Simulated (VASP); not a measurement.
A run of VASP 6.6.1 is set up as follows.

The input POSCAR:

```
Ni
1.0
    0.0000000000      1.7330608651      1.7330608651
    1.7330608651      0.0000000000      1.7330608651
    1.7330608651      1.7330608651      0.0000000000
Ni
1
Direct
    0.0000000000      0.0000000000      0.0000000000
```

Contents of INCAR.step1:

```
SYSTEM = Ni
PREC = Accurate
ENCUT = 520
ISMEAR = -1
SIGMA = 0.1
LREAL = .False.
LASPH = .True.
NELM = 80
NBANDS = 11
GGA = PE
ALGO = Normal
EDIFF = 1E-4
LWAVE = .True.
LCHARG = .False.
```

Contents of INCAR.step2:

```
SYSTEM = Ni
PREC = Accurate
ENCUT = 520
EDIFF = 1E-7
ISMEAR = -1
SIGMA = 0.1
LREAL = .False.
LASPH = .True.
NELM = 80
ALGO = Normal
ISIF = 2
LWAVE = .False.
LCHARG = .True.
METAGGA = R2SCAN
LMIXTAU = .True.
LELF = .True.
LVHAR = .True.
NBANDS = 11
ISTART = 1
```

File KPOINTS:

```
Automatic mesh
0
Gamma
  22 22 22
  0 0 0
```

Potentials or basis: VASP PAW PBE potentials, release 64 (Ni).

Command:

```bash
$ cat potpaw_PBE.64/Ni/POTCAR > POTCAR
$ cp INCAR.step1 INCAR
$ mpirun -np 1 vasp_std > vasp.out
$ cp INCAR.step2 INCAR
$ mpirun -np 1 vasp_std > vasp.out
```

Task: What does it give for the pressure?

Result: 0.7 GPa.

Task: Predict the band gap on the k mesh.

Result: Zero (band 5 reaches 9.81 eV, above the bottom of band 6 at 8.68 eV).

Caveat: the PAW data sets were made with another functional, which shifts forces and pressure a little; the run has no spin polarisation. Spin polarisation is off, so any magnetic state and its effect on volume and gap are missing.

The r2SCAN single point behind this took 96 s of wall time on one MPI rank of AMD EPYC 9R45 (Zen 5). The host was shared with other jobs.
